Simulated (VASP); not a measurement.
# SnS2 in VASP: a series of runs

The runs below take SnS2 through single point, with PBE+D3(BJ).

Everything below comes from runs of VASP 6.6.1. Logs are shortened: lines on timing, memory, paths and dates and some standing lists are left out, and cuts for length are marked.

## 1. The cell of the first run

The cell holds a slab with vacuum, 3 atoms: a = 3.591 Å, b = 3.591 Å, c = 31.916 Å, α = 90.00°, β = 90.00°, γ = 120.00°.

## 2. Single point, PBE+D3(BJ)

Input file INCAR:

```
SYSTEM = SnS2
ALGO = Normal ; DIPOL = 0.5 0.5 0.500
EDIFF = 1E-6 ; ENCUT = 400
GGA = PE ; GGA_COMPAT = .FALSE.
IDIPOL = 3 ; ISIF = 2
ISMEAR = 0 ; IVDW = 12
LASPH = .TRUE. ; LCHARG = .FALSE.
LDIPOL = .TRUE. ; LREAL = .FALSE.
LWAVE = .FALSE. ; NBANDS = 20
NELM = 120 ; NELMDL = -8
PREC = Accurate ; SIGMA = 0.02
```

Input file KPOINTS:

```
k-points
0
G
  9 9 1
  0 0 0
```

Input file POSCAR:

```
SnS2
1.0
    3.5910000000      0.0000000000      0.0000000000
   -1.7955000000      3.1098972250      0.0000000000
    0.0000000000      0.0000000000     31.9155374534
S Sn
2 1
Direct
    0.0000000000      0.0000000000      0.4571355553
    0.6666666667      0.3333333333      0.5428931586
    0.3333333333      0.6666666667      0.5000146772
```

Potentials or basis: VASP PAW PBE potentials, release 64 (S, Sn_d).

Run with:

```console
$ cat potpaw_PBE.64/S/POTCAR potpaw_PBE.64/Sn_d/POTCAR > POTCAR
$ mpirun -np 1 vasp_std > vasp.out
```

OUTCAR:

```text
SYSTEM = SnS2
   EDIFF = 1E-6
   ENCUT = 400
   GGA = PE
   ISIF = 2
   ISMEAR = 0
   IVDW = 12
   LASPH = .TRUE.
   LREAL = .FALSE.
   NELM = 120
   NELMDL = -8
   PREC = Accurate
 IVDW          = 12

 ion  position               nearest neighbor table
   1  0.000  0.000  0.457-   3 2.48   3 2.48   3 2.48
   2  0.667  0.333  0.543-   3 2.48   3 2.48   3 2.48
   3  0.333  0.667  0.500-   2 2.48   2 2.48   2 2.48   1 2.48   1 2.48   1 2.48

  LATTYP: Found a hexagonal cell.
 ALAT       =     3.5910000000
 C/A-ratio  =     8.8876461859

  Lattice vectors:

 A1 = (   3.5910000000,   0.0000000000,   0.0000000000)
 A2 = (  -1.7955000000,   3.1098972250,   0.0000000000)
 A3 = (   0.0000000000,   0.0000000000,  31.9155374534)

Analysis of symmetry for initial positions (statically):
=====================================================================
 Subroutine PRICEL returns:
 Original cell was already a primitive cell.

 Routine SETGRP: Setting up the symmetry group for a
 hexagonal supercell.

 Subroutine GETGRP returns: Found 12 space group operations
 (whereof  6 operations were pure point group operations)
 out of a pool of 24 trial point group operations.

The static configuration has the point symmetry C_3v.
 The point group associated with its full space group is D_3d.

Analysis of symmetry for dynamics (positions and initial velocities):
=====================================================================
 Subroutine PRICEL returns:
 Original cell was already a primitive cell.

 Routine SETGRP: Setting up the symmetry group for a
 hexagonal supercell.

 Subroutine GETGRP returns: Found 12 space group operations
 (whereof  6 operations were pure point group operations)
 out of a pool of 24 trial point group operations.

The dynamic configuration has the point symmetry C_3v.
 The point group associated with its full space group is D_3d.

 Subroutine INISYM returns: Found 12 space group operations
 (whereof  6 operations are pure point group operations),
 and found     1 'primitive' translations

----------------------------------------------------------------------------------------

                                     Primitive cell

  volume of cell :     356.4213

  direct lattice vectors                    reciprocal lattice vectors
     3.591000000  0.000000000  0.000000000     0.278473963  0.160777017  0.000000000
    -1.795500000  3.109897225  0.000000000     0.000000000  0.321554035  0.000000000
     0.000000000  0.000000000 31.915537453     0.000000000  0.000000000  0.031332701

  length of vectors
     3.591000000  3.591000000 31.915537453     0.321554035  0.321554035  0.031332701

  position of ions in fractional coordinates (direct lattice)
     0.000000000  0.000000000  0.457135555
     0.666666667  0.333333333  0.542893159
     0.333333333  0.666666667  0.500014677

  ion indices of the primitive-cell ions
   primitive index   ion index
                 1           1
                 2           2
                 3           3

----------------------------------------------------------------------------------------

 KPOINTS: k-points

Automatic generation of k-mesh.
 Grid dimensions read from file:
 generate k-points for:    9    9    1

 Generating k-lattice:

  Cartesian coordinates                     Fractional coordinates (reciprocal lattice)
     0.030941551  0.017864113  0.000000000     0.111111111 -0.000000000  0.000000000
     0.000000000  0.035728226  0.000000000     0.000000000  0.111111111  0.000000000
     0.000000000  0.000000000  0.031332701     0.000000000  0.000000000  1.000000000

  Length of vectors
     0.035728226  0.035728226  0.031332701

  Shift w.r.t. Gamma in fractional coordinates (k-lattice)
     0.000000000  0.000000000  0.000000000

 Subroutine IBZKPT returns following result:
 ===========================================

 Found     12 irreducible k-points:

 Following reciprocal coordinates:
            Coordinates               Weight
  0.000000  0.000000  0.000000      1.000000
  0.111111  0.000000  0.000000      6.000000
  0.222222  0.000000  0.000000      6.000000
  0.333333  0.000000  0.000000      6.000000
  0.444444  0.000000  0.000000      6.000000
  0.111111  0.111111  0.000000      6.000000
  0.222222  0.111111  0.000000     12.000000
  0.333333  0.111111  0.000000     12.000000
  0.444444  0.111111  0.000000      6.000000
  0.222222  0.222222  0.000000      6.000000
  0.333333  0.222222  0.000000     12.000000
  0.333333  0.333333  0.000000      2.000000
   k-points           NKPTS =     12   k-points in BZ     NKDIM =     12   number of bands    NBANDS=     20
   number of dos      NEDOS =    301   number of ions     NIONS =      3
   total plane-waves  NPLWV = 120960
   dimension x,y,z NGX =    24 NGY =   24 NGZ =  210
   dimension x,y,z NGXF=    48 NGYF=   48 NGZF=  420
   ions per type =               2   1
   NGX,Y,Z   is equivalent  to a cutoff of  11.11, 11.11, 10.94 a.u.
   NGXF,Y,Z  is equivalent  to a cutoff of  22.22, 22.22, 21.88 a.u.
 SYSTEM =  SnS2
   PREC   = accura    normal or accurate (medium, high low for compatibility)
   ISTART =      0    job   : 0-new  1-cont  2-samecut
   ICHARG =      2    charge: 1-file 2-atom 10-const
   ISPIN  =      1    spin polarized calculation?
   LNONCOLLINEAR =      F non collinear calculations
   LSORBIT =      F    spin-orbit coupling
   LASPH  =      T    aspherical Exc in radial PAW
   ENCUT  =  400.0 eV  29.40 Ry    5.42 a.u.   5.86  5.86 52.05*2*pi/ulx,y,z
   NELM   =    120;   NELMIN=  2; NELMDL= -8     # of ELM steps
   EDIFF  = 0.1E-05   stopping-criterion for ELM
   LREAL  =      F    real-space projection
   EDIFFG = 0.1E-04   stopping-criterion for IOM
   NSW    =      0    number of steps for IOM
   IBRION =     -1    ionic relax: 0-MD 1-quasi-New 2-CG
   NFREE  =      0    steps in history (QN), initial steepest desc. (CG)
   ISIF   =      2    stress and relaxation
   ISYM   =      2    0-nonsym 1-usesym 2-fastsym
   POTIM  = 0.5000    time-step for ionic-motion
   TEBEG  =    0.0;   TEEND  =   0.0 temperature during run
   PSTRESS=    0.0 pullay stress
   NELECT =      26.0000    total number of electrons
   NUPDOWN=      -1.0000    fix difference up-down
   EMIN   =  10.00;   EMAX   =-10.00  energy-range for DOS
   EFERMI =   0.00;   METHOD = LEGACY
   ISMEAR =     0;   SIGMA  =   0.02  broadening in eV -4-tet -1-fermi 0-gaus
   EFERMI_NEDOS =   21; number of points for ismear=-14 and -15
   IALGO  =     38    algorithm
   IMIX   =      4    mixing-type and parameters
     AMIX     =   0.40;   BMIX     =  1.00
     AMIX_MAG =   1.60;   BMIX_MAG =  1.00
  volume/ion in A,a.u.               =     118.81       801.75
  Fermi-wavevector in a.u.,A,eV,Ry     =   0.684035  1.292638  6.366212  0.467903
  Thomas-Fermi vector in A             =   1.763571
   LORBIT       =      0    0 simple, 1 ext, 2 COOP (PROOUT), +10 PAW based schemes
   GGA     = PE    functional components
   LHFCALC =     F    Hartree Fock is set to
   AEXX    =    0.0000 exact exchange contribution
   IVDW    =    12    specifies the selected vdW correction
   LEPSILON=     F    determine dielectric tensor
   LRPA    =     F    only Hartree local field effects (RPA)
 non-spin polarized calculation
 Gauss-broadening in eV      SIGMA  =   0.02
  energy-cutoff  :      400.00
  volume of cell :      356.42
 maximum number of plane-waves:      6508
 NGX is ok and might be reduce to    24
   NGX = 11   NGY = 11   NGZ =105

 dipolmoment           0.000000      0.000000     -0.000000 electrons x Angstroem

 number of electron      26.0000009 magnetization

 dipolmoment           0.000000      0.000000      0.000139 electrons x Angstroem

 Free energy of the ion-electron system (eV)
  ---------------------------------------------------
  ext. energy  EPLUGINS =         0.00000000
  ---------------------------------------------------
  free energy    TOTEN  =       -12.88780935 eV

  energy without entropy =      -12.88780935  energy(sigma->0) =      -12.88780935

 E-fermi :  -4.6080     XC(G=0):  -2.0904

 val. band max:       -4.7107797509   @ k =   0.2222   0.0000   0.0000
 cond. band min:      -2.6689615266   @ k =   0.4444   0.0000   0.0000
 fundamental gap:      2.0418182243
 Fermi energy:        -4.6079715856

 k-point     1 :       0.0000    0.0000    0.0000
  band No.  band energies     occupation
      1     -25.4278      2.00000
      2     -25.4278      2.00000
      3     -25.3693      2.00000
      4     -25.3272      2.00000
      5     -25.3272      2.00000
      6     -18.8009      2.00000
[... 12 lines left out ...]
     19       1.7511      0.00000
     20       2.1962      0.00000

 k-point     2 :       0.1111    0.0000    0.0000
  band No.  band energies     occupation
      1     -25.4402      2.00000
      2     -25.4198      2.00000
      3     -25.3617      2.00000
      4     -25.3323      2.00000
      5     -25.3252      2.00000
      6     -18.6511      2.00000
[... 12 lines left out ...]
     19       2.0835      0.00000
     20       2.4044      0.00000

 k-point     3 :       0.2222    0.0000    0.0000
  band No.  band energies     occupation
      1     -25.4744      2.00000
      2     -25.4039      2.00000
      3     -25.3531      2.00000
      4     -25.3318      2.00000
      5     -25.3156      2.00000
      6     -18.2117      2.00000
[... 12 lines left out ...]
     19       2.8472      0.00000
     20       2.9756      0.00000

 k-point     4 :       0.3333    0.0000    0.0000
  band No.  band energies     occupation
      1     -25.5151      2.00000
      2     -25.3945      2.00000
      3     -25.3642      2.00000
      4     -25.3085      2.00000
      5     -25.2959      2.00000
      6     -17.5334      2.00000
[... 153 lines left out ...]
 k-point    11 :       0.3333    0.2222    0.0000
  band No.  band energies     occupation
      1     -25.5043      2.00000
      2     -25.4322      2.00000
      3     -25.3457      2.00000
      4     -25.3089      2.00000
      5     -25.2892      2.00000
      6     -16.4613      2.00000
[... 12 lines left out ...]
     19       4.4626      0.00000
     20       4.8675      0.00000

 k-point    12 :       0.3333    0.3333    0.0000
  band No.  band energies     occupation
      1     -25.4700      2.00000
      2     -25.4700      2.00000
      3     -25.3210      2.00000
      4     -25.3210      2.00000
      5     -25.2991      2.00000
      6     -15.9696      2.00000
[... 12 lines left out ...]
     19       4.5401      0.00000
     20       4.5408      0.00000

------------------------ aborting loop because EDIFF is reached ----------------------------------------

 vacuum level on the upper side and lower side of the slab       (xc-potential included)        -0.010        -0.012

 Edisp (eV)   -0.74422

 E8    (eV) :    -0.3264

  FORCE on cell =-STRESS in cart. coord.  units (eV):
  Direction    XX          YY          ZZ          XY          YZ          ZX
  --------------------------------------------------------------------------------------
  -------------------------------------------------------------------------------------
  Total       3.99945     3.99945     4.85722     0.00000     0.00000     0.00000
  in kB      17.97826    17.97826    21.83407     0.00000     0.00000     0.00000
  external pressure =       19.26 kB  Pullay stress =        0.00 kB

 VOLUME and BASIS-vectors are now :
 -----------------------------------------------------------------------------
  energy-cutoff  :      400.00
  volume of cell :      356.42
      direct lattice vectors                 reciprocal lattice vectors
     3.591000000  0.000000000  0.000000000     0.278473963  0.160777017  0.000000000
    -1.795500000  3.109897225  0.000000000     0.000000000  0.321554035  0.000000000
     0.000000000  0.000000000 31.915537453     0.000000000  0.000000000  0.031332701

 POSITION                                       TOTAL-FORCE (eV/Angst)
 -----------------------------------------------------------------------------------
      0.00000      0.00000     14.58973        -0.000000      0.000000     -1.785659
      1.79550      1.03663     17.32673         0.000000      0.000000      1.785659
     -0.00000      2.07326     15.95824         0.000000      0.000000      0.000000
 -----------------------------------------------------------------------------------
    total drift:                               -0.000000      0.000000      0.020651

  FREE ENERGIE OF THE ION-ELECTRON SYSTEM (eV)
  ---------------------------------------------------
  free  energy   TOTEN  =       -13.6320300544 eV

  energy  without entropy=      -13.6320300544  energy(sigma->0) =      -13.63203005

 vacuum level on the upper side and lower side of the slab         2.130         2.128
```

Wall time 41 s (1 thread of Intel Xeon 6975P-C (Granite Rapids), shared host); peak memory 0.35 GiB.

Results:

```
Free energy                : -13.6320 eV
Largest force              : 1.786 eV/Å
Band gap on the k mesh     : 2.04 eV, indirect (least direct gap 2.22 eV)
Dispersion energy per atom : -0.248 eV
```

Forces on the atoms (eV/Å):
```
S    0.000  0.000 -1.786
S    0.000  0.000  1.786
Sn   0.000  0.000  0.000
```

Levels at points of the mesh, in eV from the valence-band top:
```csv
k point,band 10,band 11,band 12,band 13,band 14,band 15,band 16,band 17
"(0.00, 0.00, 0.00)",-0.63,-0.63,-0.16,-0.16,3.07,3.93,5.62,5.62
```

Caveat: spin-orbit coupling is left out, which moves the levels of the heavy elements.

(Continued in part 2 of 2.)
